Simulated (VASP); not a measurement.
# Na3LiF4 (P1) in VASP: single point with HSE06

Aim: the single point of Na3LiF4 with HSE06.

Program: VASP 6.6.1. These are calculated values, not measurements. Logs are shortened: lines on timing, memory, paths and dates and some standing lists are left out, and cuts for length are marked.

**1. The cell of the first run**

The typed cell holds 64 atoms: a = 9.017 Å, b = 9.017 Å, c = 9.017 Å, α = 90.00°, β = 90.00°, γ = 90.00°.

**2. Single point, HSE06**

File POSCAR:

```
Na3LiF4
1.0
    9.0172320000      0.0000000000      0.0000000000
    0.0000000000      9.0172320000      0.0000000000
    0.0000000000      0.0000000000      9.0172320000
F Li Na
32 8 24
Direct
    0.2372330000      0.0127490000      0.9994370000
    0.2503540000      0.0004840000      0.5003790000
    0.2469600000      0.4880830000      0.9813100000
    0.2500390000      0.4968440000      0.5211240000
    0.7615540000      0.0024000000      0.0105810000
    0.7520370000      0.0002560000      0.4922820000
    0.7515440000      0.4993020000      0.9906220000
    0.7517320000      0.4991800000      0.5105890000
    0.0110820000      0.2369090000      0.9980600000
    0.0029930000      0.2468100000      0.4702200000
    0.0009870000      0.7620210000      0.0141960000
    0.0010180000      0.7521820000      0.4866090000
    0.4892550000      0.2482700000      0.9988510000
    0.4980500000      0.2491200000      0.4994420000
    0.4976780000      0.7513140000      0.0010980000
    0.4998270000      0.7493560000      0.4974490000
    0.9884990000      0.9976800000      0.2345390000
    0.9997530000      0.0155790000      0.7610890000
    0.9989320000      0.4759050000      0.2465760000
    0.0023740000      0.4866090000      0.7523830000
    0.5094640000      0.9995530000      0.2477750000
    0.5018490000      0.0014170000      0.7508470000
    0.5010000000      0.5001870000      0.2499500000
    0.5300170000      0.4961950000      0.7501730000
    0.2374710000      0.2498970000      0.2332130000
    0.2306930000      0.2623450000      0.7606320000
    0.2349860000      0.7494400000      0.2480870000
    0.2467430000      0.7380460000      0.7515530000
    0.7626440000      0.2364410000      0.2466270000
    0.7720190000      0.2609900000      0.7515200000
    0.7687670000      0.7585340000      0.2481910000
    0.7547350000      0.7433500000      0.7495630000
    0.0017010000      0.0110040000      0.0082600000
    0.2353440000      0.2465360000      0.0020650000
    0.2195270000      0.4834870000      0.7554670000
    0.7659890000      0.0085730000      0.2390350000
    0.7489610000      0.4906840000      0.7483420000
    0.0010090000      0.2543400000      0.2519480000
    0.0021380000      0.2468340000      0.7790580000
    0.9910740000      0.7785110000      0.2388870000
    0.9987450000      0.0026290000      0.4948780000
    0.9994480000      0.4976480000      0.0013700000
    0.9998650000      0.4967060000      0.4991440000
    0.4993940000      0.0018700000      0.0013790000
    0.5036840000      0.9992290000      0.4970200000
    0.4976600000      0.4976450000      0.9943720000
    0.5007660000      0.4993420000      0.5054580000
    0.2452590000      0.2507660000      0.5003490000
    0.2463960000      0.7500670000      0.9991360000
    0.2480620000      0.7465190000      0.5000610000
    0.7545400000      0.2500720000      0.9998240000
    0.7562630000      0.2493300000      0.4991440000
    0.7526430000      0.7516660000      0.9995880000
    0.7530270000      0.7500780000      0.4979010000
    0.2445000000      0.0015980000      0.2469610000
    0.2470490000      0.0039490000      0.7527270000
    0.2451840000      0.4983480000      0.2463310000
    0.7542160000      0.0028580000      0.7519640000
    0.7549150000      0.4989660000      0.2504910000
    0.9999580000      0.7492250000      0.7522120000
    0.4999610000      0.2475210000      0.2471860000
    0.4955750000      0.2541690000      0.7513120000
    0.5050830000      0.7523090000      0.2495520000
    0.5008380000      0.7429880000      0.7490030000
```

File INCAR.step1:

```
PREC = Accurate
ENCUT = 520
EDIFF = 1E-5
ISMEAR = -1
SIGMA = 0.05
LREAL = Auto
LASPH = T
NELM = 80
ALGO = Normal
ISIF = 2
LWAVE = T
LCHARG = F
NBANDS = 246
GGA = PE
LUSENCCL = F
```

File INCAR.step2:

```
PREC = Accurate
ENCUT = 520
EDIFF = 1E-7
ISMEAR = -1
SIGMA = 0.05
LREAL = Auto
LASPH = T
NELM = 80
ALGO = Normal
ISIF = 2
LWAVE = F
LCHARG = F
GGA = PE
LHFCALC = T
HFSCREEN = 0.2079
PRECFOCK = Fast
NBANDS = 246
ISTART = 1
LUSENCCL = F
```

File KPOINTS:

```
Automatic mesh
0
Gamma
  1 1 1
```

Potentials or basis: VASP PAW PBE potentials, release 64 (F, Li_sv, Na_pv).

Command:

```bash
> cat potpaw_PBE.64/F/POTCAR potpaw_PBE.64/Li_sv/POTCAR potpaw_PBE.64/Na_pv/POTCAR > POTCAR
> cp INCAR.step1 INCAR
> mpirun -np 1 vasp_gam > vasp.out
> cp INCAR.step2 INCAR
> mpirun -np 1 vasp_gam > vasp.out
```

OUTCAR:

```text
PREC = Accurate
   ENCUT = 520
   EDIFF = 1E-7
   ISMEAR = -1
   LREAL = Auto
   LASPH = T
   NELM = 80
   ISIF = 2
   GGA = PE
   LHFCALC = T
   HFSCREEN = 0.2079
   PRECFOCK = Fast
   ISTART = 1

 ion  position               nearest neighbor table
   1  0.237  0.013  0.999-  34 2.11  33 2.13  56 2.23  55 2.24
   2  0.250  0.000  0.500-  48 2.26  41 2.27  56 2.28  45 2.28  55 2.29  50 2.29
   3  0.247  0.488  0.981-  35 2.05  34 2.19  42 2.24  46 2.27
   4  0.250  0.497  0.521-  35 2.13  48 2.23  50 2.26  43 2.26  47 2.27
   5  0.762  0.002  0.011-  36 2.06  33 2.17  51 2.24  53 2.26  58 2.33
   6  0.752  0.000  0.492-  41 2.22  45 2.24  52 2.25  54 2.26  58 2.34
   7  0.752  0.499  0.991-  37 2.19  42 2.24  51 2.25  53 2.28  46 2.29  59 2.34
   8  0.752  0.499  0.511-  37 2.15  43 2.24  52 2.26  47 2.26  54 2.27  59 2.35
   9  0.011  0.237  0.998-  39 1.98  34 2.02  33 2.04  51 2.32
  10  0.003  0.247  0.470-  38 1.97  48 2.20  41 2.21  52 2.24  43 2.27
  11  0.001  0.762  0.014-  40 2.03  49 2.22  53 2.25  33 2.25
  12  0.001  0.752  0.487-  50 2.23  54 2.24  40 2.25  41 2.26  43 2.31
  13  0.489  0.248  0.999-  44 2.22  62 2.23  61 2.24  46 2.25
  14  0.498  0.249  0.499-  45 2.25  47 2.26  62 2.27  61 2.27  48 2.28  52 2.33
  15  0.498  0.751  0.001-  63 2.24  44 2.26  49 2.27  64 2.27  46 2.29  53 2.30
  16  0.500  0.749  0.497-  63 2.24  45 2.25  47 2.26  64 2.27  50 2.27  54 2.28
  17  0.988  0.998  0.235-  40 1.98  36 2.01  33 2.05  55 2.31
  18  1.000  0.016  0.761-  39 2.09  58 2.22  33 2.23  56 2.23
  19  0.999  0.476  0.247-  38 2.00  59 2.21  42 2.22  57 2.23  43 2.29
  20  0.002  0.487  0.752-  35 1.96  39 2.18  42 2.25  43 2.29
  21  0.509  1.000  0.248-  44 2.22  63 2.23  61 2.24  45 2.25
  22  0.502  0.001  0.751-  44 2.26  58 2.28  62 2.28  45 2.29  56 2.30  64 2.33
  23  0.501  0.500  0.250-  63 2.27  61 2.28  59 2.29  47 2.30  46 2.30  57 2.31
  24  0.530  0.496  0.750-  37 1.97  62 2.20  46 2.22  47 2.22  64 2.24
  25  0.237  0.250  0.233-  34 2.08  38 2.14  55 2.24  57 2.24
  26  0.231  0.262  0.761-  35 2.00  39 2.07  34 2.18  56 2.34
  27  0.235  0.749  0.248-  40 2.22  49 2.25  57 2.27  50 2.28  55 2.28
  28  0.247  0.738  0.752-  60 2.23  49 2.24  50 2.27  64 2.29
  29  0.763  0.236  0.247-  36 2.06  38 2.16  51 2.23  52 2.28
  30  0.772  0.261  0.752-  37 2.08  39 2.09  51 2.25  52 2.28  58 2.33
  31  0.769  0.759  0.248-  40 2.01  53 2.25  54 2.26  59 2.34
  32  0.755  0.743  0.750-  60 2.21  53 2.26  54 2.27  64 2.29  58 2.34
  33  0.002  0.011  0.008-   9 2.04  17 2.05   1 2.13   5 2.17  18 2.23  11 2.25
  34  0.235  0.247  0.002-   9 2.02  25 2.08   1 2.11  26 2.18   3 2.19
  35  0.220  0.483  0.755-  20 1.96  26 2.00   3 2.05   4 2.13
  36  0.766  0.009  0.239-  17 2.01  29 2.06   5 2.06
  37  0.749  0.491  0.748-  24 1.97  30 2.08   8 2.15   7 2.19
  38  0.001  0.254  0.252-  10 1.97  19 2.00  25 2.14  29 2.16
  39  0.002  0.247  0.779-   9 1.98  26 2.07  18 2.09  30 2.09  20 2.18
  40  0.991  0.779  0.239-  17 1.98  31 2.01  11 2.03  27 2.22  12 2.25
  41  0.999  0.003  0.495-  10 2.21   6 2.22  12 2.26   2 2.27
  42  0.999  0.498  0.001-  19 2.22   7 2.24   3 2.24  20 2.25
  43  1.000  0.497  0.499-   8 2.24   4 2.26  10 2.27  19 2.29  20 2.29  12 2.31
  44  0.499  0.002  0.001-  21 2.22  13 2.22  22 2.26  15 2.26
  45  0.504  0.999  0.497-   6 2.24  21 2.25  16 2.25  14 2.25   2 2.28  22 2.29
  46  0.498  0.498  0.994-  24 2.22  13 2.25   3 2.27  15 2.29   7 2.29  23 2.30
  47  0.501  0.499  0.505-  24 2.22  16 2.26  14 2.26   8 2.26   4 2.27  23 2.30
  48  0.245  0.251  0.500-  10 2.20   4 2.23   2 2.26  14 2.28
  49  0.246  0.750  0.999-  11 2.22  28 2.24  27 2.25  15 2.27
  50  0.248  0.747  0.500-  12 2.23   4 2.26  28 2.27  16 2.27  27 2.28   2 2.29
  51  0.755  0.250  1.000-  29 2.23   5 2.24  30 2.25   7 2.25   9 2.32
  52  0.756  0.249  0.499-  10 2.24   6 2.25   8 2.26  29 2.28  30 2.28  14 2.33
  53  0.753  0.752  1.000-  11 2.25  31 2.25  32 2.26   5 2.26   7 2.28  15 2.30
  54  0.753  0.750  0.498-  12 2.24   6 2.26  31 2.26   8 2.27  32 2.27  16 2.28
  55  0.245  0.002  0.247-   1 2.24  25 2.24  27 2.28   2 2.29  17 2.31
  56  0.247  0.004  0.753-   1 2.23  18 2.23   2 2.28  22 2.30  26 2.34
  57  0.245  0.498  0.246-  19 2.23  25 2.24  27 2.27  23 2.31
  58  0.754  0.003  0.752-  18 2.22  22 2.28   5 2.33  30 2.33  32 2.34   6 2.34
  59  0.755  0.499  0.250-  19 2.21  23 2.29   7 2.34  31 2.34   8 2.35
  60  1.000  0.749  0.752-  32 2.21  28 2.23
  61  0.500  0.248  0.247-  21 2.24  13 2.24  14 2.27  23 2.28
  62  0.496  0.254  0.751-  24 2.20  13 2.23  14 2.27  22 2.28
  63  0.505  0.752  0.250-  21 2.23  16 2.24  15 2.24  23 2.27
  64  0.501  0.743  0.749-  24 2.24  16 2.27  15 2.27  32 2.29  28 2.29  22 2.33

  LATTYP: Found a simple cubic cell.
 ALAT       =     9.0172320000

[... 216 lines left out ...]
   total plane-waves  NPLWV = 343000
   dimension x,y,z NGX =    70 NGY =   70 NGZ =   70
   dimension x,y,z NGXF=   140 NGYF=  140 NGZF=  140
   ions per type =              32   8  24
   NGX,Y,Z   is equivalent  to a cutoff of  12.91, 12.91, 12.91 a.u.
   NGXF,Y,Z  is equivalent  to a cutoff of  25.81, 25.81, 25.81 a.u.
 SYSTEM =  unknown system
   PREC   = accura    normal or accurate (medium, high low for compatibility)
   ISTART =      1    job   : 0-new  1-cont  2-samecut
   ICHARG =      0    charge: 1-file 2-atom 10-const
   ISPIN  =      1    spin polarized calculation?
   LNONCOLLINEAR =      F non collinear calculations
   LSORBIT =      F    spin-orbit coupling
   LASPH  =      T    aspherical Exc in radial PAW
   ENCUT  =  520.0 eV  38.22 Ry    6.18 a.u.  16.77 16.77 16.77*2*pi/ulx,y,z
   NELM   =     80;   NELMIN=  2; NELMDL=  0     # of ELM steps
   EDIFF  = 0.1E-06   stopping-criterion for ELM
   LREAL  =      T    real-space projection
   EDIFFG = 0.1E-05   stopping-criterion for IOM
   NSW    =      0    number of steps for IOM
   IBRION =     -1    ionic relax: 0-MD 1-quasi-New 2-CG
   NFREE  =      0    steps in history (QN), initial steepest desc. (CG)
   ISIF   =      2    stress and relaxation
   ISYM   =      3    0-nonsym 1-usesym 2-fastsym
   POTIM  = 0.5000    time-step for ionic-motion
   TEBEG  =    0.0;   TEEND  =   0.0 temperature during run
   PSTRESS=    0.0 pullay stress
   NELECT =     416.0000    total number of electrons
   NUPDOWN=      -1.0000    fix difference up-down
   EMIN   =  10.00;   EMAX   =-10.00  energy-range for DOS
   EFERMI =   0.00;   METHOD = LEGACY
   ISMEAR =    -1;   SIGMA  =   0.05  broadening in eV -4-tet -1-fermi 0-gaus
   EFERMI_NEDOS =   21; number of points for ismear=-14 and -15
   IALGO  =     38    algorithm
   IMIX   =      1    mixing-type and parameters
     AMIX     =   0.40;   BMIX     =  1.00
     AMIX_MAG =   1.60;   BMIX_MAG =  1.00
  volume/ion in A,a.u.               =      11.46        77.31
  Fermi-wavevector in a.u.,A,eV,Ry     =   1.355291  2.561129 24.991384  1.836815
  Thomas-Fermi vector in A             =   2.482391
   LORBIT       =      0    0 simple, 1 ext, 2 COOP (PROOUT), +10 PAW based schemes
   GGA     = PE    functional components
   LHFCALC =     T    Hartree Fock is set to
   PRECFOCK=fast      Normal, Fast or Accurate (Low or Medium for compatibility)
   ENCUT4O =  -1.0   cutoff for four orbital integrals eV
   NKREDX  =     1    reduce k-point grid by
   NKREDY  =     1    reduce k-point grid by
   NKREDZ  =     1    reduce k-point grid by
   AEXX    =    0.2500 exact exchange contribution
   HFSCREEN=    0.2079 screening length (either q_TF or 0.3 A-1)
   HFSCREENC=   0.2079 screening length for correlation (either q_TF or 0.3 A-1)
   ENCUTFOCK=  -1.0 apply spherical cutoff to Coloumb kernel
   IVDW    =     0    specifies the selected vdW correction
   LEPSILON=     F    determine dielectric tensor
   LRPA    =     F    only Hartree local field effects (RPA)
 non-spin polarized calculation
  energy-cutoff  :      520.00
  volume of cell :      733.20
 maximum number of plane-waves:      9919
 NGX is ok and might be reduce to    70

 number of electron     416.0000066 magnetization

 Free energy of the ion-electron system (eV)
  ---------------------------------------------------
  ext. energy  EPLUGINS =         0.00000000
  ---------------------------------------------------
  free energy    TOTEN  =      -336.67284136 eV

  energy without entropy =     -336.67284136  energy(sigma->0) =     -336.67284136

 E-fermi :  -2.1907     XC(G=0):  -7.5993

 val. band max:       -3.5859383767   @ k =   0.0000   0.0000   0.0000
 cond. band min:       5.2070923758   @ k =   0.0000   0.0000   0.0000
 fundamental gap:      8.7930307525
 Fermi energy:        -2.1906519046

 k-point     1 :       0.0000    0.0000    0.0000
  band No.  band energies     occupation
      1     -47.1048      2.00000
      2     -47.0805      2.00000
      3     -47.0609      2.00000
      4     -47.0373      2.00000
      5     -47.0002      2.00000
      6     -46.9874      2.00000
[... 212 lines left out ...]
    219       9.0664      0.00000
    220       9.1386      0.00000
 [bands above 220 left out]

------------------------ aborting loop because EDIFF is reached ----------------------------------------

  FORCE on cell =-STRESS in cart. coord.  units (eV):
  Direction    XX          YY          ZZ          XY          YZ          ZX
  --------------------------------------------------------------------------------------
  -------------------------------------------------------------------------------------
  Total        1.3607913      1.5830845      1.3592461     -0.1362016      0.4609188      0.1842266
  in kB        2.9735988      3.4593535      2.9702223     -0.2976276      1.0071989      0.4025716
  external PRESSURE =       3.1343915 kB  Pullay stress =       0.0000000 kB

 VOLUME and BASIS-vectors are now :
 -----------------------------------------------------------------------------
  energy-cutoff  :      520.00
  volume of cell :      733.20
      direct lattice vectors                 reciprocal lattice vectors
     9.017232000  0.000000000  0.000000000     0.110898777  0.000000000  0.000000000
     0.000000000  9.017232000  0.000000000     0.000000000  0.110898777  0.000000000
     0.000000000  0.000000000  9.017232000     0.000000000  0.000000000  0.110898777

 POSITION                                       TOTAL-FORCE (eV/Angst)
 -----------------------------------------------------------------------------------
      2.13918      0.11496      9.01216         0.002195      0.004849      0.002773
      2.25750      0.00436      4.51203        -0.000880     -0.000661     -0.001561
      2.22690      4.40116      8.84870         0.004354      0.003694     -0.014105
      2.25466      4.48016      4.69910         0.001056      0.002576      0.009873
      6.86711      0.02164      0.09541        -0.004210     -0.001366      0.001283
      6.78129      0.00231      4.43902        -0.000789     -0.001763      0.008138
[... 56 lines left out ...]
      4.55445      6.78374      2.25027         0.001756     -0.000839      0.001789
      4.51617      6.69970      6.75393        -0.001205      0.000525     -0.000458
 -----------------------------------------------------------------------------------
    total drift:                                0.005904     -0.023409     -0.023062

  FREE ENERGIE OF THE ION-ELECTRON SYSTEM (eV)
  ---------------------------------------------------
  free  energy   TOTEN  =      -336.6728413564 eV

  energy  without entropy=     -336.6728413564  energy(sigma->0) =     -336.67284136
```

It took 4 min on 1 × NVIDIA H100 80GB with 1 thread of Intel Xeon 8481C, shared host; peak memory 1.4 GiB.

Results:

```
Free energy            : -336.6728 eV
Largest force          : 0.033 eV/Å
Band gap on the k mesh : 8.79 eV
```

Forces on the atoms (eV/Å):
```
F    0.002  0.005  0.003
F   -0.001 -0.001 -0.002
F    0.004  0.004 -0.014
F    0.001  0.003  0.010
F   -0.004 -0.001  0.001
F   -0.001 -0.002  0.008
F    0.001  0.000  0.006
F    0.002  0.001  0.000
F    0.005 -0.005 -0.007
F   -0.003  0.001 -0.007
F   -0.001 -0.007  0.009
F   -0.004  0.000 -0.001
F    0.006 -0.001  0.004
F    0.003 -0.001  0.001
F    0.002  0.001  0.000
F   -0.001 -0.001  0.002
F   -0.006 -0.010 -0.007
F   -0.002  0.006 -0.009
F    0.002 -0.016  0.000
F    0.009  0.001 -0.001
F   -0.005  0.003  0.000
F   -0.001  0.002  0.001
F   -0.007  0.000  0.000
F    0.011  0.003  0.001
F   -0.001  0.000 -0.008
F   -0.013  0.008 -0.003
F   -0.001  0.002  0.004
F    0.005  0.006  0.000
F    0.001 -0.007  0.002
F    0.010 -0.003 -0.001
F    0.016 -0.011  0.000
F    0.000  0.012  0.000
Li  -0.007  0.000 -0.010
Li  -0.016  0.009 -0.005
Li  -0.007 -0.028 -0.017
Li   0.026 -0.010  0.006
Li  -0.009  0.009  0.004
Li  -0.005 -0.001  0.006
Li  -0.013  0.009  0.014
Li   0.009  0.018  0.006
Na   0.001 -0.002  0.001
Na  -0.001  0.004  0.000
Na   0.000  0.003  0.001
Na   0.000 -0.003 -0.002
Na   0.000 -0.002  0.001
Na   0.000  0.003  0.001
Na  -0.001  0.003 -0.001
Na   0.003  0.000  0.000
Na   0.003  0.000 -0.001
Na   0.003 -0.001  0.001
Na  -0.003  0.002  0.000
Na  -0.002  0.001  0.002
Na  -0.005 -0.002 -0.002
Na  -0.004 -0.001  0.002
Na   0.001 -0.002  0.003
Na   0.003 -0.004 -0.002
Na   0.003  0.003  0.001
Na  -0.003 -0.002 -0.002
Na  -0.004  0.003  0.002
Na   0.000  0.001 -0.002
Na   0.000  0.002  0.002
Na  -0.001 -0.001 -0.001
Na   0.002 -0.001  0.002
Na  -0.001  0.001  0.000
```

Levels at points of the mesh, in eV from the valence-band top:
```tsv
k point	band 206	band 207	band 208	band 209	band 210	band 211
(0.00, 0.00, 0.00)	-0.01	0.00	0.00	8.79	11.04	11.14
```

Caveat: the k points lie up to 0.70 Å⁻¹ apart; the cutoff is under 1.25 times the usual one of these potentials, so pressure, stress and relaxed cells hold a basis-set (Pulay) error; the PAW data sets were made with another functional, which shifts forces and pressure a little.
